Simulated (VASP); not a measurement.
# MnSi (P2_13) in VASP: notebook

Runs on MnSi. Level: PBEsol. Tasks: single point.

Program: VASP 6.6.1. These are calculated values, not measurements. Logs are shortened: lines on timing, memory, paths and dates and some standing lists are left out, and cuts for length are marked.

### Step 1. The cell of the first run

The structure is cubic, space group P2_13 (No. 198). The conventional cell has a = 4.515 Å, b = 4.515 Å, c = 4.515 Å, α = 90.00°, β = 90.00°, γ = 90.00°. Within 3.0 Å of Mn (site symmetry 3) lie 7 Si at 2.28 to 2.53 Å and 6 Mn at 2.77 Å. Si (site symmetry 3) has 7 Mn at 2.28 to 2.53 Å and 6 Si at 2.79 Å within 3.0 Å.

### Step 2. Single point, PBEsol, collinear spin, ferromagnetic start (11.51 Å³/atom)

INCAR reads:

```
  PREC = Accurate
  ENCUT = 520
  EDIFF = 1E-6
  ISMEAR = 0
  SIGMA = 0.1
  LREAL = False
  LASPH = True
  NELM = 150
  ALGO = Normal
  ISIF = 2
  LWAVE = False
  LCHARG = False
  ISPIN = 2
  MAGMOM = 1 1 1 1 0 0 0 0
  LORBIT = 11
  LMAXMIX = 4
  GGA = PS
  NBANDS = 48
```

KPOINTS reads:

```
regular mesh
0
Gamma
  8 8 8
```

POSCAR reads:

```
MnSi
1.0
    4.5150478342      0.0000000000      0.0000000000
    0.0000000000      4.5150478342      0.0000000000
    0.0000000000      0.0000000000      4.5150478342
Mn Si
4 4
Direct
    0.1361490177      0.1361490177      0.1361490177
    0.3638509823      0.8638509823      0.6361490177
    0.6361490177      0.3638509823      0.8638509823
    0.8638509823      0.6361490177      0.3638509823
    0.8449806845      0.8449806845      0.8449806845
    0.6550193155      0.1550193155      0.3449806845
    0.3449806845      0.6550193155      0.1550193155
    0.1550193155      0.3449806845      0.6550193155
```

Potentials or basis: VASP PAW PBE potentials, release 64 (Mn_pv, Si).

The run is started by

```console
$ cat potpaw_PBE.64/Mn_pv/POTCAR potpaw_PBE.64/Si/POTCAR > POTCAR
$ mpirun -np 1 vasp_std > vasp.out
```

OUTCAR:

```text
PREC = Accurate
   ENCUT = 520
   EDIFF = 1E-6
   ISMEAR = 0
   LREAL = False
   LASPH = True
   NELM = 150
   ISIF = 2
   ISPIN = 2
   LORBIT = 11
   GGA = PS

 ion  position               nearest neighbor table
   1  0.136  0.136  0.136-   5 2.28   7 2.37   8 2.37   6 2.37   6 2.53   8 2.53   7 2.53   3 2.77
                             4 2.77   2 2.77   2 2.77   4 2.77   3 2.77
   2  0.364  0.864  0.636-   6 2.28   7 2.37   8 2.37   5 2.37   7 2.53   5 2.53   8 2.53   1 2.77
                             1 2.77   3 2.77   3 2.77   4 2.77   4 2.77
   3  0.636  0.364  0.864-   7 2.28   6 2.37   5 2.37   8 2.37   8 2.53   6 2.53   5 2.53   1 2.77
                             4 2.77   2 2.77   2 2.77   4 2.77   1 2.77
   4  0.864  0.636  0.364-   8 2.28   6 2.37   5 2.37   7 2.37   5 2.53   7 2.53   6 2.53   1 2.77
                             3 2.77   2 2.77   1 2.77   2 2.77   3 2.77
   5  0.845  0.845  0.845-   1 2.28   3 2.37   4 2.37   2 2.37   2 2.53   4 2.53   3 2.53   6 2.79
                             7 2.79   8 2.79   6 2.79   8 2.79   7 2.79
   6  0.655  0.155  0.345-   2 2.28   3 2.37   4 2.37   1 2.37   3 2.53   1 2.53   4 2.53   8 2.79
                             5 2.79   5 2.79   7 2.79   7 2.79   8 2.79
   7  0.345  0.655  0.155-   3 2.28   2 2.37   1 2.37   4 2.37   4 2.53   2 2.53   1 2.53   8 2.79
                             5 2.79   8 2.79   6 2.79   6 2.79   5 2.79
   8  0.155  0.345  0.655-   4 2.28   2 2.37   1 2.37   3 2.37   1 2.53   3 2.53   2 2.53   7 2.79
                             5 2.79   7 2.79   5 2.79   6 2.79   6 2.79

  LATTYP: Found a simple cubic cell.
 ALAT       =     4.5150478342

  Lattice vectors:

 A1 = (   4.5150478342,   0.0000000000,   0.0000000000)
 A2 = (   0.0000000000,   4.5150478342,   0.0000000000)
 A3 = (   0.0000000000,   0.0000000000,   4.5150478342)

Analysis of symmetry for initial positions (statically):
=====================================================================
 Subroutine PRICEL returns:
 Original cell was already a primitive cell.

 Routine SETGRP: Setting up the symmetry group for a
 simple cubic supercell.

 Subroutine GETGRP returns: Found 12 space group operations
 (whereof  3 operations were pure point group operations)
 out of a pool of 48 trial point group operations.

The static configuration has the point symmetry C_3 .
 The point group associated with its full space group is T   .

Analysis of symmetry for dynamics (positions and initial velocities):
=====================================================================
 Subroutine PRICEL returns:
 Original cell was already a primitive cell.

 Routine SETGRP: Setting up the symmetry group for a
 simple cubic supercell.

 Subroutine GETGRP returns: Found 12 space group operations
 (whereof  3 operations were pure point group operations)
 out of a pool of 48 trial point group operations.

The dynamic configuration has the point symmetry C_3 .
 The point group associated with its full space group is T   .

Analysis of structural, dynamic, and magnetic symmetry:
=====================================================================
 Subroutine PRICEL returns:
 Original cell was already a primitive cell.

 Routine SETGRP: Setting up the symmetry group for a
 simple cubic supercell.

 Subroutine GETGRP returns: Found 12 space group operations
 (whereof  3 operations were pure point group operations)
 out of a pool of 48 trial point group operations.

The overall configuration has the point symmetry C_3 .
 The point group associated with its full space group is T   .

 Subroutine INISYM returns: Found 12 space group operations
 (whereof  3 operations are pure point group operations),
 and found     1 'primitive' translations

----------------------------------------------------------------------------------------

                                     Primitive cell

  volume of cell :      92.0422

  direct lattice vectors                    reciprocal lattice vectors
     4.515047834  0.000000000  0.000000000     0.221481596  0.000000000  0.000000000
     0.000000000  4.515047834  0.000000000     0.000000000  0.221481596  0.000000000
     0.000000000  0.000000000  4.515047834     0.000000000  0.000000000  0.221481596

  length of vectors
     4.515047834  4.515047834  4.515047834     0.221481596  0.221481596  0.221481596

  position of ions in fractional coordinates (direct lattice)
     0.136149018  0.136149018  0.136149018
     0.363850982  0.863850982  0.636149018
[... 81 lines left out ...]
   ISTART =      0    job   : 0-new  1-cont  2-samecut
   ICHARG =      2    charge: 1-file 2-atom 10-const
   ISPIN  =      2    spin polarized calculation?
   LNONCOLLINEAR =      F non collinear calculations
   LSORBIT =      F    spin-orbit coupling
   LASPH  =      T    aspherical Exc in radial PAW
   ENCUT  =  520.0 eV  38.22 Ry    6.18 a.u.   8.39  8.39  8.39*2*pi/ulx,y,z
   NELM   =    150;   NELMIN=  2; NELMDL= -5     # of ELM steps
   EDIFF  = 0.1E-05   stopping-criterion for ELM
   LREAL  =      F    real-space projection
   EDIFFG = 0.1E-04   stopping-criterion for IOM
   NSW    =      0    number of steps for IOM
   IBRION =     -1    ionic relax: 0-MD 1-quasi-New 2-CG
   NFREE  =      0    steps in history (QN), initial steepest desc. (CG)
   ISIF   =      2    stress and relaxation
   ISYM   =      2    0-nonsym 1-usesym 2-fastsym
   POTIM  = 0.5000    time-step for ionic-motion
   TEBEG  =    0.0;   TEEND  =   0.0 temperature during run
   PSTRESS=    0.0 pullay stress
   NELECT =      68.0000    total number of electrons
   NUPDOWN=      -1.0000    fix difference up-down
   EMIN   =  10.00;   EMAX   =-10.00  energy-range for DOS
   EFERMI =   0.00;   METHOD = LEGACY
   ISMEAR =     0;   SIGMA  =   0.10  broadening in eV -4-tet -1-fermi 0-gaus
   EFERMI_NEDOS =   21; number of points for ismear=-14 and -15
   IALGO  =     38    algorithm
   IMIX   =      4    mixing-type and parameters
     AMIX     =   0.40;   BMIX     =  1.00
     AMIX_MAG =   1.60;   BMIX_MAG =  1.00
  volume/ion in A,a.u.               =      11.51        77.64
  Fermi-wavevector in a.u.,A,eV,Ry     =   1.479956  2.796711 29.800426  2.190270
  Thomas-Fermi vector in A             =   2.594050
   LORBIT       =     11    0 simple, 1 ext, 2 COOP (PROOUT), +10 PAW based schemes
   GGA     = PS    functional components
   LHFCALC =     F    Hartree Fock is set to
   AEXX    =    0.0000 exact exchange contribution
   IVDW    =     0    specifies the selected vdW correction
   LEPSILON=     F    determine dielectric tensor
   LRPA    =     F    only Hartree local field effects (RPA)
 spin polarized calculation
 Gauss-broadening in eV      SIGMA  =   0.10
  energy-cutoff  :      520.00
  volume of cell :       92.04
 maximum number of plane-waves:      2517
 NGX is ok and might be reduce to    36

 number of electron      68.0000026 magnetization       3.8441068

 Free energy of the ion-electron system (eV)
  ---------------------------------------------------
  ext. energy  EPLUGINS =         0.00000000
  ---------------------------------------------------
  free energy    TOTEN  =       -66.27076170 eV

  energy without entropy =      -66.24883986  energy(sigma->0) =      -66.25980078

 E-fermi :  11.0420     XC(G=0): -12.9354

 val. band max:       11.0387842564   @ k =   0.3750   0.0000   0.0000
 cond. band min:      11.0574227973   @ k =   0.3750   0.3750   0.0000
 fundamental gap:      0.0186385408
 Fermi energy:        11.0420308361

 spin component 1

 k-point     1 :       0.0000    0.0000    0.0000
  band No.  band energies     occupation
      1     -37.1717      1.00000
      2     -37.1717      1.00000
      3     -37.1717      1.00000
      4     -37.0962      1.00000
      5     -37.0962      1.00000
      6     -37.0962      1.00000
[... 1165 lines left out ...]
     45      15.2283      0.00000
     46      16.0188      0.00000

 [... further k-points ...]

 spin component 2

 k-point     1 :       0.0000    0.0000    0.0000
  band No.  band energies     occupation
      1     -36.2049      1.00000
      2     -36.2049      1.00000
      3     -36.2049      1.00000
      4     -36.1157      1.00000
      5     -36.0050      1.00000
      6     -36.0050      1.00000
[... 1165 lines left out ...]
     45      15.6775      0.00000
     46      16.3657      0.00000

 [... further k-points ...]

 [bands above 46 left out]

------------------------ aborting loop because EDIFF is reached ----------------------------------------

  FORCE on cell =-STRESS in cart. coord.  units (eV):
  Direction    XX          YY          ZZ          XY          YZ          ZX
  --------------------------------------------------------------------------------------
  -------------------------------------------------------------------------------------
  Total       -3.4604204     -3.4604204     -3.4604204      0.0000000      0.0000000      0.0000000
  in kB      -60.2354810    -60.2354810    -60.2354810      0.0000000      0.0000000      0.0000000
  external PRESSURE =     -60.2354810 kB  Pullay stress =       0.0000000 kB

 VOLUME and BASIS-vectors are now :
 -----------------------------------------------------------------------------
  energy-cutoff  :      520.00
  volume of cell :       92.04
      direct lattice vectors                 reciprocal lattice vectors
     4.515047834  0.000000000  0.000000000     0.221481596  0.000000000  0.000000000
     0.000000000  4.515047834  0.000000000     0.000000000  0.221481596  0.000000000
     0.000000000  0.000000000  4.515047834     0.000000000  0.000000000  0.221481596

 POSITION                                       TOTAL-FORCE (eV/Angst)
 -----------------------------------------------------------------------------------
      0.61472      0.61472      0.61472         0.010696      0.010696      0.010696
      1.64280      3.90033      2.87224        -0.010696     -0.010696      0.010696
      2.87224      1.64280      3.90033         0.010696     -0.010696     -0.010696
      3.90033      2.87224      1.64280        -0.010696      0.010696     -0.010696
      3.81513      3.81513      3.81513         0.000039      0.000039      0.000039
      2.95744      0.69992      1.55760        -0.000039     -0.000039      0.000039
      1.55760      2.95744      0.69992         0.000039     -0.000039     -0.000039
      0.69992      1.55760      2.95744        -0.000039      0.000039     -0.000039
 -----------------------------------------------------------------------------------
    total drift:                               -0.000001     -0.000001      0.000000

  FREE ENERGIE OF THE ION-ELECTRON SYSTEM (eV)
  ---------------------------------------------------
  free  energy   TOTEN  =       -66.2707616997 eV

  energy  without entropy=      -66.2488398648  energy(sigma->0) =      -66.25980078

 total charge

# of ion       s       p       d       tot
------------------------------------------
    1        0.338   6.394   5.301  12.032
    2        0.338   6.394   5.301  12.032
    3        0.338   6.394   5.301  12.032
    4        0.338   6.394   5.301  12.032
    5        0.744   0.904   0.000   1.648
    6        0.744   0.904   0.000   1.648
    7        0.744   0.904   0.000   1.648
    8        0.744   0.904   0.000   1.648
--------------------------------------------------
tot          4.327  29.192  21.203  54.721

 magnetization (x)

# of ion       s       p       d       tot
------------------------------------------
    1        0.000   0.006   1.006   1.012
    2        0.000   0.006   1.006   1.012
    3        0.000   0.006   1.006   1.012
    4        0.000   0.006   1.006   1.012
    5       -0.012  -0.032   0.000  -0.044
    6       -0.012  -0.032   0.000  -0.044
    7       -0.012  -0.032   0.000  -0.044
    8       -0.012  -0.032   0.000  -0.044
--------------------------------------------------
tot         -0.047  -0.105   4.024   3.872
```

Run time: 5.2 min. Hardware: 1 thread of Intel Xeon (Emerald Rapids), shared host; peak memory 0.41 GiB.

What came out:

```yaml
Free_energy: -66.2708 eV
Pressure: -6.0 GPa
Largest_force: 0.019 eV/Å
Net_moment: 3.84 μB per cell
Site_moments: Mn +1.01; Si -0.04 μB
Valence_electrons_inside_the_program's_atomic_spheres: Mn 12.03; Si 1.65
```

Forces in eV/Å, atoms in the order of the input:
```
Mn   0.011  0.011  0.011
Mn  -0.011 -0.011  0.011
Mn   0.011 -0.011 -0.011
Mn  -0.011  0.011 -0.011
Si   0.000  0.000  0.000
Si   0.000  0.000  0.000
Si   0.000  0.000  0.000
Si   0.000  0.000  0.000
```

Caveat: the cell stands under tension; the PAW data sets were made with another functional, which shifts forces and pressure a little.

### Step 3. Single point, PBEsol, collinear spin, ferromagnetic start (12.29 Å³/atom)

This run uses another cell than the first one, of 12.29 Å³/atom.

INCAR reads:

```
PREC     = Accurate       # precision mode
ENCUT    = 520            # plane-wave cutoff, eV
EDIFF    = 1E-6           # SCF threshold, eV
ISMEAR   = 0              # smearing method
SIGMA    = 0.1            # smearing width, eV
LREAL    = F              # projectors in reciprocal space
LASPH    = T              # aspherical terms in the spheres
NELM     = 150            # most SCF steps
ALGO     = Normal         # electronic algorithm
ISIF     = 2              # what is computed and relaxed
LWAVE    = F              # write WAVECAR
LCHARG   = F              # write CHGCAR
ISPIN    = 2              # spin polarisation
MAGMOM   = 1 1 1 1 0 0 0 0 # initial moments
LORBIT   = 11             # projections on sites
LMAXMIX  = 4              # l up to which the mixer works
GGA      = PS             # functional
NBANDS   = 48             # bands
```

KPOINTS reads:

```
Automatic mesh
0
Gamma
  8 8 8
```

POSCAR reads:

```
MnSi
1.0
    4.6150970970      0.0000000000      0.0000000000
    0.0000000000      4.6150970970      0.0000000000
    0.0000000000      0.0000000000      4.6150970970
Mn Si
4 4
Direct
    0.1338189670      0.1338189670      0.1338189670
    0.3661810330      0.8661810330      0.6338189670
    0.6338189670      0.3661810330      0.8661810330
    0.8661810330      0.6338189670      0.3661810330
    0.8440582612      0.8440582612      0.8440582612
    0.6559417388      0.1559417388      0.3440582612
    0.3440582612      0.6559417388      0.1559417388
    0.1559417388      0.3440582612      0.6559417388
```

Potentials or basis: VASP PAW PBE potentials, release 64 (Mn_pv, Si).

The run is started by

```console
$ cat potpaw_PBE.64/Mn_pv/POTCAR potpaw_PBE.64/Si/POTCAR > POTCAR
$ mpirun -np 1 vasp_std > vasp.out
```

Run time: 6 min. Hardware: 1 thread of Intel Xeon (Emerald Rapids), shared host; peak memory 0.43 GiB.

It converged, with:

| Property | Result |
| --- | --- |
| Free energy | -65.8073 eV |
| Pressure | -17.1 GPa |
| Largest force | 0.015 eV/Å |
| Band gap on the k mesh | zero (filled and empty bands overlap) |
| Net moment | 4.00 μB per cell |
| Site moments | Mn +1.07; Si -0.05 μB |
| Valence electrons inside the program's atomic spheres | Mn 11.91; Si 1.61 |

Forces on the atoms (eV/Å):
```
Mn   0.009  0.009  0.009
Mn  -0.009 -0.009  0.009
Mn   0.009 -0.009 -0.009
Mn  -0.009  0.009 -0.009
Si   0.000  0.000  0.000
Si   0.000  0.000  0.000
Si   0.000  0.000  0.000
Si   0.000  0.000  0.000
```

Levels at points of the mesh, in eV from the Fermi level:
Spin up:
```tsv
k point	band 34	band 35	band 36	band 37	band 38	band 39
(0.00, 0.00, 0.00)	-0.42	-0.36	-0.36	0.60	0.60	0.60
(0.50, 0.00, 0.00)	-0.64	-0.20	-0.20	0.18	0.18	1.62
(0.50, 0.50, 0.00)	-1.05	-0.61	-0.61	0.61	0.61	1.10
(0.50, 0.50, 0.50)	-0.71	-0.71	-0.71	0.46	0.46	0.46
```
Spin down:
| k point | band 28 | band 29 | band 30 | band 31 | band 32 | band 33 | band 34 | band 35 | band 36 | band 37 |
| --- | --- | --- | --- | --- | --- | --- | --- | --- | --- | --- |
| (0.00, 0.00, 0.00) | -1.79 | -1.30 | -1.30 | -1.30 | 0.60 | 0.60 | 0.60 | 0.92 | 0.92 | 1.43 |
| (0.50, 0.00, 0.00) | -1.70 | -1.13 | -1.13 | -0.38 | -0.38 | 0.55 | 0.55 | 0.81 | 0.81 | 1.00 |
| (0.50, 0.50, 0.00) | -0.89 | -0.59 | -0.59 | -0.47 | -0.47 | -0.25 | -0.25 | 0.55 | 0.55 | 1.36 |
| (0.50, 0.50, 0.50) | -1.77 | 0.06 | 0.06 | 0.06 | 0.06 | 0.23 | 0.23 | 0.23 | 0.23 | 1.19 |

Caveat: the cell stands under tension; the PAW data sets were made with another functional, which shifts forces and pressure a little.

(Continued in part 2 of 2.)

The gap in the log of VASP goes by the Fermi energy; the results here count the filled bands.